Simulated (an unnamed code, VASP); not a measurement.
**Two plane-wave programs on AlAu2**

```
CELL_PARAMETERS angstrom
-1.61930 1.61930 4.55960
1.61930 -1.61930 4.55960
1.61930 1.61930 -4.55960
ATOMIC_POSITIONS crystal
Al 0.00000 0.00000 0.00000
Au 0.65704 0.65704 0.00000
Au 0.34296 0.34296 0.00000
```

Alike in both runs: task single point; functional LDA; k mesh 16 × 16 × 16; occupations gaussian, width 0.15 eV; no spin polarisation.

|  | VASP | unnamed code |
| --- | --- | --- |
| version | VASP 6.6.1 | unnamed code |
| potentials or method | VASP PAW LDA potentials, release 64 (Al, Au) | scalar-relativistic, plane waves, PAW |
| plane-wave cutoff (eV) | 520 | 420 |
| valence electrons in the cell | 25 | 41 |

```tsv
	VASP	unnamed code	unnamed code less VASP
gap on the k mesh at the Fermi level (eV)	none	none	-
pressure (GPa)	-2.2	-2.5	-0.34
traceless stress, the component that is largest in VASP (GPa)	-4.21	-4.29	-0.074
rms of the force components (eV/Å)	0.225	0.231	+0.0061
```

LDA's correlation is that of Perdew and Zunger in VASP and of Perdew and Wang (1992) in the unnamed code. Atom by atom the forces differ by 0.006 eV/Å (rms over components). A gap of «none» marks a metal or a gap that the smearing closes. VASP's potentials hold 25 valence electrons a cell and the unnamed code's 41, so a difference there can come from the potentials and not from the codes.

Spin-orbit coupling is off throughout.

Time and hardware:

|  | VASP | unnamed code |
| --- | --- | --- |
| wall time | not given | 8.9 s |
| run on | 1 core | 2 threads |
| processor | Intel Xeon 6975P-C (Granite Rapids) | Arm Neoverse V1 |
| launch command | `mpirun -np 1 vasp_std > vasp.out` | `dft run input.yaml --threads 2 --pin off --max-ram 4096MiB --backend cpu --events-out ev --progress --plain --runs-dir out` |

Each time is that of a single run on a host shared with other jobs, which can slow it. A time includes anything else that the run computed. The unnamed code was a development build. These times show the scale of the cost.
